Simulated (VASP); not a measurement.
Input of a VASP 6.6.1 run:

File INCAR:

```
SYSTEM = TiB2
PREC = Accurate
ENCUT = 500
EDIFF = 1E-6
ISMEAR = 0
SIGMA = 0.02
LREAL = .False.
LASPH = .True.
NELM = 120
ALGO = Normal
ISIF = 2
LWAVE = .False.
LCHARG = .True.
LELF = .True.
LVHAR = .True.
NBANDS = 16
GGA_COMPAT = .False.
```

The input KPOINTS:

```
Automatic mesh
0
Gamma
  15 15 12
  0 0 0
```

POSCAR

```
TiB2
1.0
    3.0591940299      0.0000000000      0.0000000000
   -1.5295970149      2.6493397449      0.0000000000
    0.0000000000      0.0000000000      3.2603664354
Ti B
1 2
Direct
    0.0000000000      0.0000000000      0.0000000000
    0.6666666667      0.3333333333      0.5000000000
    0.3333333333      0.6666666667      0.5000000000
```

Potentials or basis: VASP PAW LDA potentials, release 64 (Ti_sv, B).

Command:

```sh
$ cat potpaw_LDA.64/Ti_sv/POTCAR potpaw_LDA.64/B/POTCAR > POTCAR
$ mpirun -np 1 vasp_std > vasp.out
```

(1) Estimate the band gap on the k mesh.

(2) What does it give for the pressure?

## Answers

(1) zero (bands 9 and 10 overlap by 0.53 eV).

(2) -17.4 GPa.

Caveat: the cell stands under tension.

Timing: the LDA single point behind this (3 atoms in its input) took 1.8 min (wall time) on one MPI rank of Intel Xeon 8481C. The host was shared with other jobs.
